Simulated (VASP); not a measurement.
# Cr (P6_3/mmc) in VASP: a series of runs

The runs below take Cr through single point, with PBEsol.

All numbers are computed with VASP 6.6.1; they aren't measurements. Logs are shortened: lines on timing, memory, paths and dates and some standing lists are left out, and cuts for length are marked.

### Step 1. The cell of the first run

Symmetry: P6_3/mmc, No. 194, hexagonal system. Conventional cell: a = 2.714 Å, b = 2.714 Å, c = 4.410 Å, α = 90.00°, β = 90.00°, γ = 120.00°. Cr (site symmetry -6m2) has 12 Cr at 2.71 Å within 3.6 Å.

This isn't the form of Cr at room conditions, which is bcc.

### Step 2. Single point, PBEsol, collinear spin, ferromagnetic start

INCAR reads:

```
SYSTEM = Cr
PREC = Accurate ; ENCUT = 520
EDIFF = 1E-6 ; ISMEAR = 0
SIGMA = 0.1 ; LREAL = .False.
LASPH = .True. ; NELM = 150
ALGO = Normal ; ISIF = 2
LWAVE = .False. ; LCHARG = .True.
ISPIN = 2 ; MAGMOM = 3 3
LORBIT = 11 ; LMAXMIX = 4
GGA = PS ; LELF = .True.
LVHAR = .True. ; NBANDS = 23
```

KPOINTS reads:

```
regular mesh
0
Gamma
  6 6 4
  0 0 0
```

POSCAR reads:

```
Cr
1.0
    2.7140000000      0.0000000000      0.0000000000
   -1.3570000000      2.3503929459      0.0000000000
    0.0000000000      0.0000000000      4.4100000000
Cr
2
Direct
    0.3333333333      0.6666666667      0.2500000000
    0.6666666667      0.3333333333      0.7500000000
```

Potentials or basis: VASP PAW PBE potentials, release 64 (Cr_pv).

On the command line:

```
$ cat potpaw_PBE.64/Cr_pv/POTCAR > POTCAR
$ mpirun -np 1 vasp_std > vasp.out
```

OUTCAR:

```text
SYSTEM = Cr
   PREC = Accurate
   ENCUT = 520
   EDIFF = 1E-6
   ISMEAR = 0
   LREAL = .False.
   LASPH = .True.
   NELM = 150
   ISIF = 2
   ISPIN = 2
   LORBIT = 11
   GGA = PS

 ion  position               nearest neighbor table
   1  0.333  0.667  0.250-   2 2.71   2 2.71   2 2.71   2 2.71   2 2.71   2 2.71
   2  0.667  0.333  0.750-   1 2.71   1 2.71   1 2.71   1 2.71   1 2.71   1 2.71

  LATTYP: Found a hexagonal cell.
 ALAT       =     2.7140000000
 C/A-ratio  =     1.6249078850

  Lattice vectors:

 A1 = (   2.7140000000,   0.0000000000,   0.0000000000)
 A2 = (  -1.3570000000,   2.3503929459,   0.0000000000)
 A3 = (   0.0000000000,   0.0000000000,   4.4100000000)

Analysis of symmetry for initial positions (statically):
=====================================================================
 Subroutine PRICEL returns:
 Original cell was already a primitive cell.

 Routine SETGRP: Setting up the symmetry group for a
 hexagonal supercell.

 Subroutine GETGRP returns: Found 24 space group operations
 (whereof 12 operations were pure point group operations)
 out of a pool of 24 trial point group operations.

The static configuration has the point symmetry D_3d.
 The point group associated with its full space group is D_6h.

Analysis of symmetry for dynamics (positions and initial velocities):
=====================================================================
 Subroutine PRICEL returns:
 Original cell was already a primitive cell.

 Routine SETGRP: Setting up the symmetry group for a
 hexagonal supercell.

 Subroutine GETGRP returns: Found 24 space group operations
 (whereof 12 operations were pure point group operations)
 out of a pool of 24 trial point group operations.

The dynamic configuration has the point symmetry D_3d.
 The point group associated with its full space group is D_6h.

Analysis of structural, dynamic, and magnetic symmetry:
=====================================================================
 Subroutine PRICEL returns:
 Original cell was already a primitive cell.

 Routine SETGRP: Setting up the symmetry group for a
 hexagonal supercell.

 Subroutine GETGRP returns: Found 24 space group operations
 (whereof 12 operations were pure point group operations)
 out of a pool of 24 trial point group operations.

The overall configuration has the point symmetry D_3d.
 The point group associated with its full space group is D_6h.

 Subroutine INISYM returns: Found 24 space group operations
 (whereof 12 operations are pure point group operations),
 and found     1 'primitive' translations

----------------------------------------------------------------------------------------

                                     Primitive cell

  volume of cell :      28.1312

  direct lattice vectors                    reciprocal lattice vectors
     2.714000000  0.000000000  0.000000000     0.368459838  0.212730387  0.000000000
    -1.357000000  2.350392946  0.000000000     0.000000000  0.425460773  0.000000000
     0.000000000  0.000000000  4.410000000     0.000000000  0.000000000  0.226757370

  length of vectors
     2.714000000  2.714000000  4.410000000     0.425460773  0.425460773  0.226757370

  position of ions in fractional coordinates (direct lattice)
     0.333333333  0.666666667  0.250000000
     0.666666667  0.333333333  0.750000000

  ion indices of the primitive-cell ions
   primitive index   ion index
                 1           1
                 2           2

----------------------------------------------------------------------------------------

 KPOINTS: regular mesh

Automatic generation of k-mesh.
 Grid dimensions read from file:
 generate k-points for:    6    6    4

 Generating k-lattice:

  Cartesian coordinates                     Fractional coordinates (reciprocal lattice)
     0.061409973  0.035455064  0.000000000     0.166666667  0.000000000  0.000000000
     0.000000000  0.070910129  0.000000000     0.000000000  0.166666667  0.000000000
     0.000000000  0.000000000  0.056689342     0.000000000  0.000000000  0.250000000

  Length of vectors
     0.070910129  0.070910129  0.056689342

  Shift w.r.t. Gamma in fractional coordinates (k-lattice)
     0.000000000  0.000000000  0.000000000

 Subroutine IBZKPT returns following result:
 ===========================================

 Found     21 irreducible k-points:

 Following reciprocal coordinates:
            Coordinates               Weight
  0.000000  0.000000  0.000000      1.000000
  0.166667 -0.000000  0.000000      6.000000
  0.333333 -0.000000  0.000000      6.000000
  0.500000 -0.000000  0.000000      3.000000
  0.166667  0.166667  0.000000      6.000000
  0.333333  0.166667  0.000000     12.000000
[... 13 lines left out ...]
  0.333333  0.166667  0.500000     12.000000
  0.333333  0.333333  0.500000      2.000000
   k-points           NKPTS =     21   k-points in BZ     NKDIM =     21   number of bands    NBANDS=     23
   number of dos      NEDOS =    301   number of ions     NIONS =      2
   total plane-waves  NPLWV =  14400
   dimension x,y,z NGX =    20 NGY =   20 NGZ =   36
   dimension x,y,z NGXF=    40 NGYF=   40 NGZF=   72
   ions per type =               2
   NGX,Y,Z   is equivalent  to a cutoff of  12.25, 12.25, 13.57 a.u.
   NGXF,Y,Z  is equivalent  to a cutoff of  24.50, 24.50, 27.14 a.u.
 SYSTEM =  Cr
   PREC   = accura    normal or accurate (medium, high low for compatibility)
   ISTART =      0    job   : 0-new  1-cont  2-samecut
   ICHARG =      2    charge: 1-file 2-atom 10-const
   ISPIN  =      2    spin polarized calculation?
   LNONCOLLINEAR =      F non collinear calculations
   LSORBIT =      F    spin-orbit coupling
   LASPH  =      T    aspherical Exc in radial PAW
   ENCUT  =  520.0 eV  38.22 Ry    6.18 a.u.   5.05  5.05  8.20*2*pi/ulx,y,z
   NELM   =    150;   NELMIN=  2; NELMDL= -5     # of ELM steps
   EDIFF  = 0.1E-05   stopping-criterion for ELM
   LREAL  =      F    real-space projection
   EDIFFG = 0.1E-04   stopping-criterion for IOM
   NSW    =      0    number of steps for IOM
   IBRION =     -1    ionic relax: 0-MD 1-quasi-New 2-CG
   NFREE  =      0    steps in history (QN), initial steepest desc. (CG)
   ISIF   =      2    stress and relaxation
   ISYM   =      2    0-nonsym 1-usesym 2-fastsym
   POTIM  = 0.5000    time-step for ionic-motion
   TEBEG  =    0.0;   TEEND  =   0.0 temperature during run
   PSTRESS=    0.0 pullay stress
   NELECT =      24.0000    total number of electrons
   NUPDOWN=      -1.0000    fix difference up-down
   EMIN   =  10.00;   EMAX   =-10.00  energy-range for DOS
   EFERMI =   0.00;   METHOD = LEGACY
   ISMEAR =     0;   SIGMA  =   0.10  broadening in eV -4-tet -1-fermi 0-gaus
   EFERMI_NEDOS =   21; number of points for ismear=-14 and -15
   IALGO  =     38    algorithm
   IMIX   =      4    mixing-type and parameters
     AMIX     =   0.40;   BMIX     =  1.00
     AMIX_MAG =   1.60;   BMIX_MAG =  1.00
  volume/ion in A,a.u.               =      14.07        94.92
  Fermi-wavevector in a.u.,A,eV,Ry     =   1.552681  2.934142 32.801180  2.410819
  Thomas-Fermi vector in A             =   2.657021
   LORBIT       =     11    0 simple, 1 ext, 2 COOP (PROOUT), +10 PAW based schemes
   GGA     = PS    functional components
   LHFCALC =     F    Hartree Fock is set to
   AEXX    =    0.0000 exact exchange contribution
   IVDW    =     0    specifies the selected vdW correction
   LEPSILON=     F    determine dielectric tensor
   LRPA    =     F    only Hartree local field effects (RPA)
 spin polarized calculation
 Gauss-broadening in eV      SIGMA  =   0.10
  energy-cutoff  :      520.00
  volume of cell :       28.13
 maximum number of plane-waves:       772
   NGX = 11   NGY = 11   NGZ = 17

 number of electron      24.0000005 magnetization       1.9391205

 Free energy of the ion-electron system (eV)
  ---------------------------------------------------
  ext. energy  EPLUGINS =         0.00000000
  ---------------------------------------------------
  free energy    TOTEN  =       -18.90164809 eV

  energy without entropy =      -18.88313271  energy(sigma->0) =      -18.89239040

 E-fermi :   8.1373     XC(G=0): -12.6913

 val. band max:        8.1194928551   @ k =   0.5000  -0.0000   0.0000
 cond. band min:       8.1384828380   @ k =   0.1667   0.1667   0.0000
 fundamental gap:      0.0189899829
 Fermi energy:         8.1373288120

 spin component 1

 k-point     1 :       0.0000    0.0000    0.0000
  band No.  band energies     occupation
      1     -35.2012      1.00000
      2     -34.8612      1.00000
      3     -34.8612      1.00000
      4     -34.7944      1.00000
      5     -34.7944      1.00000
      6     -34.7114      1.00000
[... 15 lines left out ...]
     22      26.0043      0.00000
     23      28.6106      0.00000
[... 496 lines left out ...]
  band No.  band energies     occupation
      1     -35.1561      1.00000
      2     -35.1561      1.00000
      3     -35.0793      1.00000
      4     -35.0793      1.00000
      5     -34.8224      1.00000
      6     -34.8224      1.00000
[... 15 lines left out ...]
     22      15.8660      0.00000
     23      17.6665      0.00000
 Fermi energy:         8.1373288120

 spin component 2

 k-point     1 :       0.0000    0.0000    0.0000
  band No.  band energies     occupation
      1     -34.3859      1.00000
      2     -33.9413      1.00000
      3     -33.9413      1.00000
      4     -33.8852      1.00000
      5     -33.8733      1.00000
      6     -33.8733      1.00000
[... 15 lines left out ...]
     22      26.2266      0.00000
     23      28.8868      0.00000
[... 497 lines left out ...]
      1     -34.2716      1.00000
      2     -34.2716      1.00000
      3     -34.1642      1.00000
      4     -34.1642      1.00000
      5     -33.9707      1.00000
      6     -33.9707      1.00000
[... 15 lines left out ...]
     22      16.4754      0.00000
     23      18.2617      0.00000

------------------------ aborting loop because EDIFF is reached ----------------------------------------

  FORCE on cell =-STRESS in cart. coord.  units (eV):
  Direction    XX          YY          ZZ          XY          YZ          ZX
  --------------------------------------------------------------------------------------
  -------------------------------------------------------------------------------------
  Total       -5.7500976     -5.7500976     -5.0528878     -0.0000000      0.0000000      0.0000000
  in kB     -327.4891296   -327.4891296   -287.7804798     -0.0000000      0.0000000      0.0000000
  external PRESSURE =    -314.2529130 kB  Pullay stress =       0.0000000 kB

 VOLUME and BASIS-vectors are now :
 -----------------------------------------------------------------------------
  energy-cutoff  :      520.00
  volume of cell :       28.13
      direct lattice vectors                 reciprocal lattice vectors
     2.714000000  0.000000000  0.000000000     0.368459838  0.212730387  0.000000000
    -1.357000000  2.350392946  0.000000000     0.000000000  0.425460773  0.000000000
     0.000000000  0.000000000  4.410000000     0.000000000  0.000000000  0.226757370

 POSITION                                       TOTAL-FORCE (eV/Angst)
 -----------------------------------------------------------------------------------
     -0.00000      1.56693      1.10250        -0.000000      0.000000      0.000000
      1.35700      0.78346      3.30750         0.000000      0.000000      0.000000
 -----------------------------------------------------------------------------------
    total drift:                               -0.000000      0.000000     -0.000000

  FREE ENERGIE OF THE ION-ELECTRON SYSTEM (eV)
  ---------------------------------------------------
  free  energy   TOTEN  =       -18.9016480865 eV

  energy  without entropy=      -18.8831327059  energy(sigma->0) =      -18.89239040

 total charge

# of ion       s       p       d       tot
------------------------------------------
    1        0.376   6.284   4.051  10.711
    2        0.376   6.284   4.051  10.711
--------------------------------------------------
tot          0.752  12.568   8.102  21.422

 magnetization (x)

# of ion       s       p       d       tot
------------------------------------------
    1        0.002   0.026   0.867   0.896
    2        0.002   0.026   0.867   0.896
--------------------------------------------------
tot          0.004   0.053   1.734   1.791
```

Run time: 28 s. Hardware: 1 thread of Intel Xeon 8259CL, shared host; peak memory 0.16 GiB.

What came out:

* Free energy: -18.9016 eV
* Pressure: -31.4 GPa
* Net moment: 1.94 μB per cell
* Site moments: Cr +0.90 μB
* Valence electrons inside the program's atomic spheres: Cr 10.71

Levels at points of the mesh, in eV from the Fermi level:
Spin up:
| k point | band 9 | band 10 | band 11 | band 12 | band 13 | band 14 | band 15 | band 16 | band 17 | band 18 |
| --- | --- | --- | --- | --- | --- | --- | --- | --- | --- | --- |
| (0.00, 0.00, 0.00) | -0.70 | -0.70 | -0.65 | -0.34 | -0.34 | 0.11 | 0.11 | 0.38 | 1.35 | 1.35 |
| (0.50, 0.00, 0.00) | -2.88 | -1.18 | -0.84 | -0.73 | -0.27 | 1.51 | 1.62 | 1.68 | 2.92 | 4.48 |
| (0.00, 0.00, 0.50) | -1.14 | -1.14 | -0.76 | -0.76 | -0.76 | -0.76 | 1.01 | 1.01 | 1.01 | 1.01 |
| (0.50, 0.00, 0.50) | -2.04 | -2.04 | 0.22 | 0.22 | 0.69 | 0.69 | 1.62 | 1.62 | 2.50 | 2.50 |
Spin down:
| k point | band 8 | band 9 | band 10 | band 11 | band 12 | band 13 | band 14 | band 15 |
| --- | --- | --- | --- | --- | --- | --- | --- | --- |
| (0.00, 0.00, 0.00) | -3.06 | 0.03 | 0.12 | 0.12 | 0.51 | 0.51 | 0.70 | 0.98 |
| (0.50, 0.00, 0.00) | -2.52 | -2.22 | -0.73 | -0.02 | 0.03 | 0.44 | 2.41 | 2.54 |
| (0.00, 0.00, 0.50) | -4.83 | -0.54 | -0.54 | 0.06 | 0.06 | 0.06 | 0.06 | 1.90 |
| (0.50, 0.00, 0.50) | -2.86 | -1.35 | -1.35 | 1.07 | 1.07 | 1.22 | 1.22 | 2.52 |

Caveat: the k points lie up to 0.45 Å⁻¹ apart; an empty level that is flat over the whole mesh can mark a ghost state of the potentials, or a narrow d or f band; the PAW data sets were made with another functional, which shifts forces and pressure a little.

### Step 3. Single point, PBEsol (10.10 Å³/atom)

This run uses another cell than the first one, of 10.10 Å³/atom.

INCAR reads:

```
ALGO = Normal
EDIFF = 1E-6
ENCUT = 520
GGA = PS
ISIF = 2
ISMEAR = 0
LASPH = True
LCHARG = True
LELF = True
LREAL = False
LVHAR = True
LWAVE = False
NBANDS = 19
NELM = 60
PREC = Accurate
SIGMA = 0.1
```

KPOINTS reads:

```
k-points
0
Gamma
  18 18 10
```

POSCAR reads:

```
Cr
1.0
    2.3608315279      0.0000000000      0.0000000000
   -1.1804157640      2.0445400772      0.0000000000
    0.0000000000      0.0000000000      4.1870236302
Cr
2
Direct
    0.3333333333      0.6666666667      0.2500000000
    0.6666666667      0.3333333333      0.7500000000
```

Potentials or basis: VASP PAW PBE potentials, release 64 (Cr_pv).

On the command line:

```
$ cat potpaw_PBE.64/Cr_pv/POTCAR > POTCAR
$ mpirun -np 1 vasp_std > vasp.out
```

Run time: 82 s. Hardware: 1 thread of Intel Xeon 8259CL, shared host; peak memory 0.18 GiB.

It converged, with:

* Free energy: -19.3324 eV
* Pressure: 42.3 GPa
* Band gap on the k mesh: zero (bands 12 and 13 overlap by 1.60 eV)

Levels at points of the mesh, in eV from the Fermi level:
| k point | band 8 | band 9 | band 10 | band 11 | band 12 | band 13 | band 14 | band 15 | band 16 | band 17 |
| --- | --- | --- | --- | --- | --- | --- | --- | --- | --- | --- |
| (0.00, 0.00, 0.00) | -4.69 | -1.46 | -0.51 | -0.51 | -0.07 | -0.07 | 0.13 | 1.24 | 1.24 | 2.71 |
| (0.50, 0.00, 0.00) | -4.28 | -4.06 | -1.14 | -0.51 | -0.32 | -0.28 | 2.89 | 3.48 | 3.65 | 5.13 |
| (0.00, 0.00, 0.50) | -5.91 | -1.91 | -1.91 | -0.49 | -0.49 | -0.49 | -0.49 | 2.21 | 2.21 | 2.21 |
| (0.50, 0.00, 0.50) | -4.78 | -3.09 | -3.09 | 1.09 | 1.09 | 1.69 | 1.69 | 3.57 | 3.57 | 4.34 |

Caveat: the cell stands under pressure; the PAW data sets were made with another functional, which shifts forces and pressure a little; the run has no spin polarisation.
